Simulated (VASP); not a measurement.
# HfO2 (Fm-3m) in VASP: notebook

The runs below take HfO2 through elastic constants, with PBEsol.

Program: VASP 6.6.1. These are calculated values, not measurements. Logs are shortened: lines on timing, memory, paths and dates and some standing lists are left out, and cuts for length are marked.

### 1 The cell of the first run

The structure is cubic, space group Fm-3m (No. 225). Conventional cell: a = 4.959 Å, b = 4.959 Å, c = 4.959 Å, α = 90.00°, β = 90.00°, γ = 90.00°. Within 2.8 Å of Hf (site symmetry m-3m) lie 8 O at 2.15 Å. O (site symmetry -43m) has 4 Hf at 2.15 Å and 6 O at 2.48 Å within 2.8 Å.

### 2 Elastic constants, PBEsol

INCAR reads:

```
ALGO = Normal
EDIFF = 1E-8
ENCUT = 600
GGA = PS
IBRION = 6
ISIF = 3
ISMEAR = 0
LASPH = True
LCHARG = False
LREAL = False
LWAVE = False
NELM = 60
NFREE = 2
NSW = 1
POTIM = 0.015
PREC = Accurate
SIGMA = 0.01
```

KPOINTS reads:

```
k-points
0
Gamma
  8 8 8
```

POSCAR reads:

```
HfO2
1.0
    0.0000000000      2.4794701624      2.4794701624
    2.4794701624      0.0000000000      2.4794701624
    2.4794701624      2.4794701624      0.0000000000
Hf O
1 2
Direct
    0.0000000000      0.0000000000      0.0000000000
    0.2500000000      0.2500000000      0.2500000000
    0.7500000000      0.7500000000      0.7500000000
```

Potentials or basis: VASP PAW PBE potentials, release 64 (Hf_pv, O).

Command:

```bash
cat potpaw_PBE.64/Hf_pv/POTCAR potpaw_PBE.64/O/POTCAR > POTCAR
mpirun -np 1 vasp_std > vasp.out
```

OUTCAR:

```text
EDIFF = 1E-8
   ENCUT = 600
   GGA = PS
   IBRION = 6
   ISIF = 3
   ISMEAR = 0
   LASPH = True
   LREAL = False
   NELM = 60
   NFREE = 2
   NSW = 1
   POTIM = 0.015
   PREC = Accurate

 ion  position               nearest neighbor table
   1  0.000  0.000  0.000-   3 2.15   3 2.15   3 2.15   2 2.15   3 2.15   2 2.15   2 2.15   2 2.15

   2  0.250  0.250  0.250-   1 2.15   1 2.15   1 2.15   1 2.15
   3  0.750  0.750  0.750-   1 2.15   1 2.15   1 2.15   1 2.15

  LATTYP: Found a face centered cubic cell.
 ALAT       =     4.9589403248

  Lattice vectors:

 A1 = (   0.0000000000,   2.4794701624,   2.4794701624)
 A2 = (   2.4794701624,   0.0000000000,   2.4794701624)
 A3 = (   2.4794701624,   2.4794701624,   0.0000000000)

Analysis of symmetry for initial positions (statically):
=====================================================================
 Subroutine PRICEL returns:
 Original cell was already a primitive cell.

 Routine SETGRP: Setting up the symmetry group for a
 face centered cubic supercell.

 Subroutine GETGRP returns: Found 48 space group operations
 (whereof 48 operations were pure point group operations)
 out of a pool of 48 trial point group operations.

The static configuration has the point symmetry O_h .

Analysis of symmetry for dynamics (positions and initial velocities):
=====================================================================
 Subroutine PRICEL returns:
 Original cell was already a primitive cell.

 Routine SETGRP: Setting up the symmetry group for a
 face centered cubic supercell.

 Subroutine GETGRP returns: Found 48 space group operations
 (whereof 48 operations were pure point group operations)
 out of a pool of 48 trial point group operations.

The dynamic configuration has the point symmetry O_h .

 Subroutine INISYM returns: Found 48 space group operations
 (whereof 48 operations are pure point group operations),
 and found     1 'primitive' translations

----------------------------------------------------------------------------------------

                                     Primitive cell

  volume of cell :      30.4864

  direct lattice vectors                    reciprocal lattice vectors
     0.000000000  2.479470162  2.479470162    -0.201655986  0.201655986  0.201655986
     2.479470162  0.000000000  2.479470162     0.201655986 -0.201655986  0.201655986
     2.479470162  2.479470162  0.000000000     0.201655986  0.201655986 -0.201655986

  length of vectors
     3.506500331  3.506500331  3.506500331     0.349278413  0.349278413  0.349278413

  position of ions in fractional coordinates (direct lattice)
     0.000000000  0.000000000  0.000000000
     0.250000000  0.250000000  0.250000000
     0.750000000  0.750000000  0.750000000

  ion indices of the primitive-cell ions
   primitive index   ion index
                 1           1
                 2           2
                 3           3

----------------------------------------------------------------------------------------

 KPOINTS: k-points

Automatic generation of k-mesh.
 Grid dimensions read from file:
[... 119 lines left out ...]
  Direction    XX          YY          ZZ          XY          YZ          ZX
  --------------------------------------------------------------------------------------
  -------------------------------------------------------------------------------------
  Total        2.0189248      2.0189248      2.0189248     -0.0000000      0.0000000      0.0000000
  in kB      106.1021221    106.1021221    106.1021221     -0.0000000      0.0000000      0.0000000
  external PRESSURE =     106.1021221 kB  Pullay stress =       0.0000000 kB
[... 92 lines left out ...]
  FREE ENERGIE OF THE ION-ELECTRON SYSTEM (eV)
  ---------------------------------------------------
  free  energy   TOTEN  =       -31.5582005322 eV

  energy  without entropy=      -31.5582005322  energy(sigma->0) =      -31.55820053

[... ionic steps 4 to 14 ...]

--------------------------------------- Ionic step       15  -------------------------------------------

 number of electron      22.0000008 magnetization

------------------------ aborting loop because EDIFF is reached ----------------------------------------
[... 69 lines left out ...]
--------------------------------------- Ionic step       17  -------------------------------------------

 number of electron      22.0000005 magnetization

 Free energy of the ion-electron system (eV)
  ---------------------------------------------------
  ext. energy  EPLUGINS =         0.00000000
  ---------------------------------------------------
  free energy    TOTEN  =       -31.60129066 eV

  energy without entropy =      -31.60129066  energy(sigma->0) =      -31.60129066

 E-fermi :   4.7884     XC(G=0): -12.4635

 val. band max:        4.7151158271   @ k =   0.0000   0.5000   0.5000
 cond. band min:       8.5571721727   @ k =   0.0000   0.5000   0.5000
 fundamental gap:      3.8420563456
 Fermi energy:         4.7884455812

 k-point     1 :       0.0000    0.0000    0.0000
  band No.  band energies     occupation
      1     -24.6145      2.00000
      2     -24.6141      2.00000
      3     -24.6136      2.00000
      4     -14.4025      2.00000
      5     -10.9553      2.00000
      6      -1.1300      2.00000
      7      -1.1124      2.00000
      8      -1.0934      2.00000
      9       4.0518      2.00000
     10       4.0652      2.00000
     11       4.0781      2.00000
     12       8.6411      0.00000
     13       8.6426      0.00000
     14      10.8907      0.00000
[... 401 lines left out ...]
      2     -24.8565      2.00000
      3     -24.7203      2.00000
      4     -12.5762      2.00000
      5     -11.8843      2.00000
      6      -0.5050      2.00000
      7      -0.0825      2.00000
      8       0.8937      2.00000
      9       2.3515      2.00000
     10       3.2675      2.00000
     11       3.3877      2.00000
     12       9.4416      0.00000
     13       9.9460      0.00000
     14      12.3005      0.00000
     15      13.3409      0.00000

 [... further k-points ...]

------------------------ aborting loop because EDIFF is reached ----------------------------------------

  FORCE on cell =-STRESS in cart. coord.  units (eV):
  Direction    XX          YY          ZZ          XY          YZ          ZX
  --------------------------------------------------------------------------------------
  -------------------------------------------------------------------------------------
  Total        2.0263684      2.0221264      2.0221264      0.0000000      0.1556349      0.0000000
  in kB      106.4933113    106.2703775    106.2703775      0.0000000      8.1792018      0.0000000
  external PRESSURE =     106.3446887 kB  Pullay stress =       0.0000000 kB
[... 18 lines left out ...]
  FREE ENERGIE OF THE ION-ELECTRON SYSTEM (eV)
  ---------------------------------------------------
  free  energy   TOTEN  =       -31.6012906624 eV

  energy  without entropy=      -31.6012906624  energy(sigma->0) =      -31.60129066

 INTERNAL STRAIN TENSORS FROM STRAINED CELLS
 ============================================

 INTERNAL STRAIN TENSOR FOR ION    1 for displacements in x,y,z  (eV/Angst):
          X           Y           Z          XY          YZ          ZX
  --------------------------------------------------------------------------------
  x    -0.00000    -0.00000     0.00000     0.00000     0.00000    -0.00000
  y     0.00000    -0.00000    -0.00000    -0.00000    -0.00000     0.00000
  z     0.00000    -0.00000    -0.00000     0.00000     0.00000     0.00000

 INTERNAL STRAIN TENSORS FROM DISPLACED ATOMS
 ============================================

 INTERNAL STRAIN TENSOR FOR ION    1 for displacements in x,y,z  (eV/Angst):
          X           Y           Z          XY          YZ          ZX
  --------------------------------------------------------------------------------
  x     0.00000     0.00000     0.00000     0.00000     0.00000     0.00000
  y     0.00000     0.00000     0.00000     0.00000     0.00000     0.00000
  z     0.00000     0.00000     0.00000     0.00000     0.00000     0.00000

 INTERNAL STRAIN TENSOR FOR ION    3 for displacements in x,y,z  (eV/Angst):
          X           Y           Z          XY          YZ          ZX
  --------------------------------------------------------------------------------
  x     0.00000    -0.00000    -0.00000     0.00000    10.37122     0.00000
  y     0.00000    -0.00000     0.00000     0.00000     0.00000    10.37122
  z     0.00000     0.00000     0.00000    10.37122     0.00000     0.00000

 Eigenvectors and eigenvalues of the dynamical matrix
 ----------------------------------------------------

   1 f  =   18.713648 THz   117.581318 2PiTHz  624.220103 cm-1    77.393394 meV
             X         Y         Z           dx          dy          dz
      0.000000  0.000000  0.000000    -0.000000    0.000000    0.000000
      1.239735  1.239735  1.239735     0.673053    0.216795    0.000000
      3.719205  3.719205  3.719205    -0.673053   -0.216795   -0.000000
[... 43 lines left out ...]
   9 f/i=    0.000429 THz     0.002696 2PiTHz    0.014314 cm-1     0.001775 meV
             X         Y         Z           dx          dy          dz
      0.000000  0.000000  0.000000     0.900277    0.181381   -0.067915
      1.239735  1.239735  1.239735     0.269506    0.054298   -0.020331
      3.719205  3.719205  3.719205     0.269506    0.054298   -0.020331

--------------------------------------------------------------------------------------------------------

 ELASTIC MODULI CONTR FROM IONIC RELAXATION (kBar)
 Direction    XX          YY          ZZ          XY          YZ          ZX
 --------------------------------------------------------------------------------
 XX          -0.0000      0.0000     -0.0000     -0.0000     -0.0000     -0.0000
 YY           0.0000     -0.0000      0.0000     -0.0000      0.0000      0.0000
 ZZ          -0.0000      0.0000     -0.0000     -0.0000      0.0000     -0.0000
 XY          -0.0000     -0.0000     -0.0000   -493.1263     -0.0000     -0.0000
 YZ          -0.0000      0.0000      0.0000      0.0000   -493.1263      0.0000
 ZX          -0.0000      0.0000     -0.0000     -0.0000      0.0000   -493.1263
 --------------------------------------------------------------------------------

 TOTAL ELASTIC MODULI (kBar)
 Direction    XX          YY          ZZ          XY          YZ          ZX
 --------------------------------------------------------------------------------
 XX        6447.1256   1359.3859   1359.3859     -0.0000      0.0000     -0.0000
 YY        1359.3859   6447.1256   1359.3859     -0.0000      0.0000      0.0000
 ZZ        1359.3859   1359.3859   6447.1256      0.0000      0.0000     -0.0000
 XY          -0.0000     -0.0000      0.0000    803.6844     -0.0000     -0.0000
 YZ           0.0000      0.0000      0.0000      0.0000    803.6844      0.0000
 ZX          -0.0000      0.0000     -0.0000     -0.0000      0.0000    803.6844
 --------------------------------------------------------------------------------
```

It took 14 min on 1 thread of AMD EPYC 7R43 (Zen 3), shared host; peak memory 0.25 GiB.

Results:

| Property | Result |
| --- | --- |
| Elastic constants C11, C12, C44 | 655, 147, 80 GPa |
| Voigt bulk modulus | 316 GPa |
| Highest phonon frequency at Γ, LO-TO splitting left out | 624 cm⁻¹ |

Phonon frequencies in cm⁻¹ (negative: imaginary):
```tsv
q point	frequencies
(0.000, 0.000, 0.000)	0 0 0 286 286 286 624 624 624
```

Elastic tensor in Voigt notation (GPa, in the Cartesian axes of the cell as first typed):
```
655 147 147   0   0   0
147 655 147   0   0   0
147 147 655   0   0   0
  0   0   0  80   0   0
  0   0   0   0  80   0
  0   0   0   0   0  80
```

Clamped-ion elastic tensor (GPa):
```
655 147 147   0   0   0
147 655 147   0   0   0
147 147 655   0   0   0
  0   0   0 130   0   0
  0   0   0   0 130   0
  0   0   0   0   0 130
```

Note on the elastic constants: the cell is under a pressure of 10.6 GPa, the mean of the first three numbers on the first "in kB" line of OUTCAR. VASP's IBRION = 6 tables leave the pressure out of the nine constants of the upper-left block (C11, C12, …, C33). This is a convention, and it matters only for a stressed cell: the moduli and the test of stability need the slopes of stress against strain, which include it. So 10.6 GPa was added to those nine, and the others, such as C44, are unchanged. That makes C11 655 GPa in place of 645, and the Voigt bulk modulus 316 GPa in place of 306. The table in the OUTCAR excerpt is as VASP printed it.

Caveat: the cell is under stress, which shifts elastic constants; the PAW data sets were made with another functional, which shifts forces and pressure a little; spin-orbit coupling is left out, which moves the levels of the heavy elements.

### 3 Elastic constants, PBEsol

This run uses another cell than the first one, of 10.39 Å³/atom.

INCAR reads:

```
  PREC = Accurate
  ENCUT = 600
  EDIFF = 1E-8
  ISMEAR = 0
  SIGMA = 0.01
  LREAL = F
  LASPH = T
  NELM = 60
  ALGO = Normal
  ISIF = 3
  LWAVE = F
  LCHARG = T
  GGA = PS
  NBANDS = 18
  IBRION = 6
  NFREE = 2
  POTIM = 0.015
  NSW = 1
```

KPOINTS reads:

```
Automatic mesh
0
Gamma
  8 8 8
```

POSCAR reads:

```
HfO2
1.0
    0.0000000000      2.4980876381      2.4980876381
    2.4980876381      0.0000000000      2.4980876381
    2.4980876381      2.4980876381      0.0000000000
Hf O
1 2
Direct
    0.0000000000      0.0000000000      0.0000000000
    0.2500000000      0.2500000000      0.2500000000
    0.7500000000      0.7500000000      0.7500000000
```

Potentials or basis: VASP PAW PBE potentials, release 64 (Hf_pv, O).

Command:

```bash
cat potpaw_PBE.64/Hf_pv/POTCAR potpaw_PBE.64/O/POTCAR > POTCAR
mpirun -np 1 vasp_std > vasp.out
```

It took 14 min on 1 thread of AMD EPYC 7R43 (Zen 3), shared host; peak memory 0.3 GiB.

It converged, with:

- Elastic constants C11, C12, C44: 617, 123, 76 GPa
- Voigt bulk modulus: 288 GPa
- Highest phonon frequency at Γ, LO-TO splitting left out: 603 cm⁻¹

Phonon frequencies in cm⁻¹ (negative: imaginary):
```tsv
q point	frequencies
(0.000, 0.000, 0.000)	0 0 0 262 262 262 603 603 603
```

Elastic tensor in Voigt notation (GPa, in the Cartesian axes of the cell as first typed):
```
617 123 123   0   0   0
123 617 123   0   0   0
123 123 617   0   0   0
  0   0   0  76   0   0
  0   0   0   0  76   0
  0   0   0   0   0  76
```

Clamped-ion elastic tensor (GPa):
```
617 123 123   0   0   0
123 617 123   0   0   0
123 123 617   0   0   0
  0   0   0 115   0   0
  0   0   0   0 115   0
  0   0   0   0   0 115
```

Note on the elastic constants: here the cell is under a pressure of 3.8 GPa, so 3.8 GPa was added to the nine constants of the upper-left block (C11, C12, …, C33). That makes C11 617 GPa in place of 614, and the Voigt bulk modulus 288 GPa in place of 284.

Caveat: the cell is under stress, which shifts elastic constants; the PAW data sets were made with another functional, which shifts forces and pressure a little; spin-orbit coupling is left out, which moves the levels of the heavy elements.

(Part 1 of 2 ends here.)
